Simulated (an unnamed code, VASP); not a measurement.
**FeO: VASP beside the unnamed code**

File INCAR:

```
SYSTEM = FeO
PREC = Accurate
ENCUT = 600
EDIFF = 1E-7
ISMEAR = -1
SIGMA = 0.05
LREAL = .False.
LASPH = .True.
NELM = 150
ALGO = Normal
ISIF = 3
LWAVE = .False.
LCHARG = .False.
ISPIN = 2
MAGMOM = 3 0
LORBIT = 11
LMAXMIX = 4
GGA = RE
IVDW = 13
IBRION = 2
NSW = 80
EDIFFG = -0.01
```

KPOINTS

```
regular mesh
0
Gamma
  11 11 11
  0 0 0
```

Contents of POSCAR:

```
FeO
1.0
    0.0000000000      2.1554000000      2.1554000000
    2.1554000000      0.0000000000      2.1554000000
    2.1554000000      2.1554000000      0.0000000000
Fe O
1 1
Direct
    0.0000000000      0.0000000000      0.0000000000
    0.5000000000      0.5000000000      0.5000000000
```

Contents of input.yaml:

```yaml
crystal:
  lattice:
    - [0.0, 2.1554, 2.1554]
    - [2.1554, 0.0, 2.1554]
    - [2.1554, 2.1554, 0.0]
  atoms:
    - { symbol: Fe, position: [0.0, 0.0, 0.0], spin: 3.0 }
    - { symbol: O, position: [0.5, 0.5, 0.5] }
kpoints:
  mp_grid: { grid: [11, 11, 11] }
scf:
  occupations: { method: fermi_dirac, width: 0.05 }
hamiltonian:
  xc: revpbe
  dispersion: d4
  pseudopotentials: { kind: all_electron, lapw: { basis_error: 0.001 } }
magnetization:
  spin_polarized: true
output:
  forces: true
  stress: true
relax:
  f_tol: 0.01
  max_steps: 60
  cell: {}
```

Alike in both runs: task relaxation of cell and atoms; functional revPBE; dispersion D4; k mesh 11 × 11 × 11; occupations fermi-dirac, width 0.05 eV; collinear spin.

|  | VASP | unnamed code |
| --- | --- | --- |
| version | VASP 6.6.1 | unnamed code |
| potentials or method | VASP PAW PBE potentials, release 64 (Fe, O), cutoff 600 eV | all-electron LAPW, scalar-relativistic |

The unnamed code gave:

```
net moment per atom (μB)                                        : 2.00
size of the moment on the site where the two differ most (μB)   : 3.61
relaxed volume (Å³/atom)                                        : 9.84
relaxed length of the cell vector where the two differ most (Å) : 3.031
```

Problem. Which values does VASP return?

Solution. net moment per atom (μB): 2.00; size of the moment on the site where the two differ most (μB): 3.62; relaxed volume (Å³/atom): 9.84; relaxed length of the cell vector where the two differ most (Å): 3.031.

VASP's potentials were made for PBE, not for revPBE. Site moments also hang on the region over which each program counts them. The unnamed code ran all-electron here, and VASP with PAW potentials.

How long it took:

|  | VASP | unnamed code |
| --- | --- | --- |
| wall time | not given | 77 s |
| run on | 1 core | 2 threads |
| processor | Intel Xeon 8259CL | Arm Neoverse V1 |
| launch command | `mpirun -np 1 vasp_std > vasp.out` | `dft run input.yaml --threads 2 --pin off --max-ram 6144MiB --backend cpu --events-out ev --progress --plain --runs-dir out` |

Each time is that of a single run on a shared host, so it is rough. The unnamed code's time covers its whole relaxation, of 11 steps. The unnamed code was a development build. These times show the scale of the cost.
